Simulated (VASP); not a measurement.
# TaGe4Pt (P6/mmm) in VASP: single point with PBE

Aim: the single point of TaGe4Pt with PBE.

All numbers are computed with VASP 6.6.1; they aren't measurements. Logs are shortened: lines on timing, memory, paths and dates and some standing lists are left out, and cuts for length are marked.

### 1 The cell of the first run

It takes space group P6/mmm (No. 191, hexagonal). The conventional cell has a = 4.672 Å, b = 4.672 Å, c = 5.437 Å, α = 90.00°, β = 90.00°, γ = 120.00°. Within 3.6 Å of Ta (site symmetry 6/mmm) lie 2 Pt at 2.72 Å and 12 Ge at 3.03 Å. Ge (site symmetry 3m) has 5 Ge at 2.68 to 2.75 Å and 3 Pt at 3.01 Å and 3 Ta at 3.03 Å within 3.5 Å. Pt (site symmetry 6/mmm) has 2 Ta at 2.72 Å and 12 Ge at 3.01 Å within 3.6 Å.

The cell was generated, and may not be a known phase.

### 2 Single point, PBE

File INCAR:

```
SYSTEM = TaGe4Pt
  PREC = Accurate
  ENCUT = 500
  EDIFF = 1E-6
  ISMEAR = 0
  SIGMA = 0.2
  LREAL = .FALSE.
  LASPH = .TRUE.
  NELM = 120
  ALGO = Normal
  ISIF = 2
  LWAVE = .FALSE.
  LCHARG = .FALSE.
  GGA = PE
  NBANDS = 48
  GGA_COMPAT = .FALSE.
```

File KPOINTS:

```
Automatic mesh
0
G
  5 5 2
  0 0 0
```

File POSCAR:

```
TaGe4Pt
1.0
    4.6723883652     -0.0000000036      0.0000000000
   -2.3361941795      4.0464070224      0.0000000000
    0.0000000000      0.0000000000      5.4374240382
Ta Ge Pt
1 4 1
Direct
    0.0000000000      0.0000000000      0.5000000000
    0.3333333333      0.6666666667      0.7531309986
    0.3333333333      0.6666666667      0.2468690014
    0.6666666667      0.3333333333      0.7531309986
    0.6666666667      0.3333333333      0.2468690014
    0.0000000000      0.0000000000      0.0000000000
```

Potentials or basis: VASP PAW PBE potentials, release 64 (Ta_pv, Ge_d, Pt).

The run is started by

```sh
$ cat potpaw_PBE.64/Ta_pv/POTCAR potpaw_PBE.64/Ge_d/POTCAR potpaw_PBE.64/Pt/POTCAR > POTCAR
$ mpirun -np 1 vasp_std > vasp.out
```

OUTCAR:

```text
SYSTEM = TaGe4Pt
   PREC = Accurate
   ENCUT = 500
   EDIFF = 1E-6
   ISMEAR = 0
   LREAL = .FALSE.
   LASPH = .TRUE.
   NELM = 120
   ISIF = 2
   GGA = PE

 ion  position               nearest neighbor table
   1  0.000  0.000  0.500-   6 2.72   6 2.72   4 3.03   5 3.03   2 3.03   3 3.03   4 3.03   5 3.03
                             2 3.03   3 3.03   4 3.03   5 3.03   2 3.03   3 3.03
   2  0.333  0.667  0.753-   3 2.68   4 2.70   4 2.70   4 2.70   3 2.75   6 3.01   6 3.01   6 3.01
                             1 3.03   1 3.03   1 3.03
   3  0.333  0.667  0.247-   2 2.68   5 2.70   5 2.70   5 2.70   2 2.75   6 3.01   6 3.01   6 3.01
                             1 3.03   1 3.03   1 3.03
   4  0.667  0.333  0.753-   5 2.68   2 2.70   2 2.70   2 2.70   5 2.75   6 3.01   6 3.01   6 3.01
                             1 3.03   1 3.03   1 3.03
   5  0.667  0.333  0.247-   4 2.68   3 2.70   3 2.70   3 2.70   4 2.75   6 3.01   6 3.01   6 3.01
                             1 3.03   1 3.03   1 3.03
   6  0.000  0.000  0.000-   1 2.72   1 2.72   3 3.01   4 3.01   5 3.01   2 3.01   4 3.01   5 3.01
                             2 3.01   3 3.01   4 3.01   5 3.01   2 3.01   3 3.01

  LATTYP: Found a hexagonal cell.
 ALAT       =     4.6723883652
 C/A-ratio  =     1.1637354632

  Lattice vectors:

 A1 = (   4.6723883652,  -0.0000000036,   0.0000000000)
 A2 = (  -2.3361941795,   4.0464070224,   0.0000000000)
 A3 = (   0.0000000000,   0.0000000000,   5.4374240382)

Analysis of symmetry for initial positions (statically):
=====================================================================
 Subroutine PRICEL returns:
 Original cell was already a primitive cell.

 Routine SETGRP: Setting up the symmetry group for a
 hexagonal supercell.

 Subroutine GETGRP returns: Found 24 space group operations
 (whereof 24 operations were pure point group operations)
 out of a pool of 24 trial point group operations.

The static configuration has the point symmetry D_6h.

Analysis of symmetry for dynamics (positions and initial velocities):
=====================================================================
 Subroutine PRICEL returns:
 Original cell was already a primitive cell.

 Routine SETGRP: Setting up the symmetry group for a
 hexagonal supercell.

 Subroutine GETGRP returns: Found 24 space group operations
 (whereof 24 operations were pure point group operations)
 out of a pool of 24 trial point group operations.

The dynamic configuration has the point symmetry D_6h.

 Subroutine INISYM returns: Found 24 space group operations
 (whereof 24 operations are pure point group operations),
 and found     1 'primitive' translations

[... 94 lines left out ...]
   ISYM   =      2    0-nonsym 1-usesym 2-fastsym
   POTIM  = 0.5000    time-step for ionic-motion
   TEBEG  =    0.0;   TEEND  =   0.0 temperature during run
   PSTRESS=    0.0 pullay stress
   NELECT =      77.0000    total number of electrons
   NUPDOWN=      -1.0000    fix difference up-down
   EMIN   =  10.00;   EMAX   =-10.00  energy-range for DOS
   EFERMI =   0.00;   METHOD = LEGACY
   ISMEAR =     0;   SIGMA  =   0.20  broadening in eV -4-tet -1-fermi 0-gaus
   EFERMI_NEDOS =   21; number of points for ismear=-14 and -15
   IALGO  =     38    algorithm
   IMIX   =      4    mixing-type and parameters
     AMIX     =   0.40;   BMIX     =  1.00
     AMIX_MAG =   1.60;   BMIX_MAG =  1.00
  volume/ion in A,a.u.               =      17.13       115.62
  Fermi-wavevector in a.u.,A,eV,Ry     =   1.486750  2.809549 30.074651  2.210424
  Thomas-Fermi vector in A             =   2.599997
   LORBIT       =      0    0 simple, 1 ext, 2 COOP (PROOUT), +10 PAW based schemes
   GGA     = PE    functional components
   LHFCALC =     F    Hartree Fock is set to
   AEXX    =    0.0000 exact exchange contribution
   IVDW    =     0    specifies the selected vdW correction
   LEPSILON=     F    determine dielectric tensor
   LRPA    =     F    only Hartree local field effects (RPA)
 non-spin polarized calculation
 Gauss-broadening in eV      SIGMA  =   0.20
  energy-cutoff  :      500.00
  volume of cell :      102.80
 maximum number of plane-waves:      2660
 NGX is ok and might be reduce to    36
   NGX = 17   NGY = 17   NGZ = 19

 number of electron      76.9999964 magnetization

 Free energy of the ion-electron system (eV)
  ---------------------------------------------------
  ext. energy  EPLUGINS =         0.00000000
  ---------------------------------------------------
  free energy    TOTEN  =       -34.16308851 eV

  energy without entropy =      -34.05344386  energy(sigma->0) =      -34.10826619

 E-fermi :   8.0520     XC(G=0): -12.1351

 val. band max:        7.9763810020   @ k =   0.2000   0.0000   0.5000
 cond. band min:       8.0656831275   @ k =   0.2000   0.0000   0.0000
 fundamental gap:      0.0893021255
 Fermi energy:         8.0519959931

 k-point     1 :       0.0000    0.0000    0.0000
  band No.  band energies     occupation
      1     -26.8475      2.00000
      2     -26.8351      2.00000
      3     -26.8351      2.00000
      4     -16.8985      2.00000
      5     -16.8153      2.00000
      6     -16.8119      2.00000
[... 499 lines left out ...]
     47      12.4693      0.00000
     48      12.4813      0.00000

------------------------ aborting loop because EDIFF is reached ----------------------------------------

  FORCE on cell =-STRESS in cart. coord.  units (eV):
  Direction    XX          YY          ZZ          XY          YZ          ZX
  --------------------------------------------------------------------------------------
  -------------------------------------------------------------------------------------
  Total        0.3654080      0.3654080      0.4601348     -0.0000000     -0.0000000      0.0000000
  in kB        5.6949105      5.6949105      7.1712343     -0.0000000     -0.0000000      0.0000000
  external PRESSURE =       6.1870185 kB  Pullay stress =       0.0000000 kB

 VOLUME and BASIS-vectors are now :
 -----------------------------------------------------------------------------
  energy-cutoff  :      500.00
  volume of cell :      102.80
      direct lattice vectors                 reciprocal lattice vectors
     4.672388365 -0.000000004  0.000000000     0.214023305  0.123566413  0.000000000
    -2.336194180  4.046407022  0.000000000     0.000000000  0.247132825  0.000000000
     0.000000000  0.000000000  5.437424038     0.000000000  0.000000000  0.183910615

 POSITION                                       TOTAL-FORCE (eV/Angst)
 -----------------------------------------------------------------------------------
      0.00000      0.00000      2.71871         0.000000     -0.000000      0.000000
      0.00000      2.69760      4.09509        -0.000000     -0.000000     -0.019371
      0.00000      2.69760      1.34233        -0.000000     -0.000000      0.019371
      2.33619      1.34880      4.09509         0.000000      0.000000     -0.019371
      2.33619      1.34880      1.34233         0.000000     -0.000000      0.019371
      0.00000      0.00000      0.00000         0.000000     -0.000000      0.000000
 -----------------------------------------------------------------------------------
    total drift:                               -0.000000      0.000000     -0.000000

  FREE ENERGIE OF THE ION-ELECTRON SYSTEM (eV)
  ---------------------------------------------------
  free  energy   TOTEN  =       -34.1630885130 eV

  energy  without entropy=      -34.0534438610  energy(sigma->0) =      -34.10826619
```

stdout:

```text
POSCAR found type information on POSCAR TaGePt
 POSCAR found :  3 types and       6 ions
 scaLAPACK will be used
 LDA part: xc-table for (Slater+PW92), standard interpolation
 POSCAR, INCAR and KPOINTS ok, starting setup
 FFT: planning ... GRIDC
 FFT: planning ... GRID_SOFT
 FFT: planning ... GRID
 WAVECAR not read
 entering main loop
```

It took 56 s on 1 thread of Intel Xeon 8481C, shared host; peak memory 0.24 GiB.

What came out:

| Property | Result |
| --- | --- |
| Free energy | -34.1631 eV |
| Pressure | 0.6 GPa |
| Largest force | 0.019 eV/Å |
| Band gap on the k mesh | zero (an odd number of electrons rules out a gap without spin polarisation) |

Forces in eV/Å, atoms in the order of the input:
```
Ta   0.000  0.000  0.000
Ge   0.000  0.000 -0.019
Ge   0.000  0.000  0.019
Ge   0.000  0.000 -0.019
Ge   0.000  0.000  0.019
Pt   0.000  0.000  0.000
```

Levels at points of the mesh, in eV from the Fermi level:
| k point | band 36 | band 37 | band 38 | band 39 | band 40 | band 41 |
| --- | --- | --- | --- | --- | --- | --- |
| (0.00, 0.00, 0.00) | -0.94 | -0.86 | -0.86 | -0.74 | -0.74 | 0.90 |
| (0.00, 0.00, 0.50) | -2.01 | -2.01 | -0.88 | 0.05 | 0.05 | 0.78 |

Caveat: the k points lie up to 0.58 Å⁻¹ apart, too coarse for converged energies and pressures of a metal; spin-orbit coupling is left out, which moves the levels of the heavy elements; an odd number of electrons without spin polarisation forces a metal; a magnetic or distorted state may lie lower.

The gap in the log of VASP goes by the Fermi energy; the results here count the filled bands.